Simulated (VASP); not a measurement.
The system is TaGeW6.

```xyz
8
Lattice="3.2200 0.0000 0.0000 0.0000 3.2200 0.0000 0.0000 0.0000 12.8800" Properties=species:S:1:pos:R:3 pbc="T T T"
Ta    0.0000    0.0000    0.0000
Ge    1.6100    1.6100    1.6100
W     1.6100    1.6100    8.0500
W     0.0000    0.0000    9.6600
W     0.0000    0.0000    3.2200
W     1.6100    1.6100    4.8300
W     1.6100    1.6100   11.2700
W     0.0000    0.0000    6.4400
```

* Program: VASP 6.6.1
* Task: relaxation of cell and atoms
* Functional: PBE
* Potentials or basis: VASP PAW PBE potentials, release 64 (Ta_pv, Ge_d, W_sv)
* Cutoff: 600 eV
* k mesh: 5 × 5 × 2
* Occupations: gaussian, width 0.2 eV
* Spin: no spin polarisation

At the start: pressure -6.5 GPa; volume 16.69 Å³/atom.

How do energy, volume and symmetry change on relaxing?

Over 11 steps the energy falls by 37.6 meV/atom and the volume is 16.22 Å³/atom (-2.8 %); space group P4mm (No. 99, to 0.1 Å) before and after.

Step by step:
```
step  energy change (eV)  largest force (eV/Å)  pressure (GPa)  volume (Å³)
   1              0.0000                0.6560           -6.53       133.54
   2              0.4227                1.0668           23.48       120.75
   3             -0.1413                0.5895            2.03       129.09
   4             -0.2432                0.5260            0.39       129.86
   5             -0.2440                0.5355            0.27       129.93
   6             -0.2785                0.3297           -1.29       130.56
   7             -0.2866                0.2345           -2.44       131.06
   8             -0.2991                0.1490            0.02       129.81
   9             -0.2991                0.1453           -0.08       129.85
  10             -0.3002                0.1188           -0.03       129.83
  11             -0.3012                0.0691            0.07       129.78
```

Final structure:
```
CELL_PARAMETERS angstrom
3.25185 0.00000 0.00000
0.00000 3.25185 0.00000
0.00000 0.00000 12.27268
ATOMIC_POSITIONS crystal
Ta 0.00000 0.00000 0.00657
Ge 0.50000 0.50000 0.13060
W 0.50000 0.50000 0.62307
W 0.00000 0.00000 0.75114
W 0.00000 0.00000 0.24392
W 0.50000 0.50000 0.37009
W 0.50000 0.50000 0.87744
W 0.00000 0.00000 0.49717
```

Caveat: the k points lie up to 0.39 Å⁻¹ apart in the final cell, too coarse for converged energies and pressures of a metal; the relaxation stopped at a loose force limit of 0.08 eV/Å, so its end isn't a converged minimum.

Timing: the PBE cell relaxation behind this (8 atoms in its input) took 24 min of wall time on one MPI rank of Intel Xeon 6975P-C (Granite Rapids). The command was `mpirun -np 1 vasp_std > vasp.out`. The host was shared with other jobs.
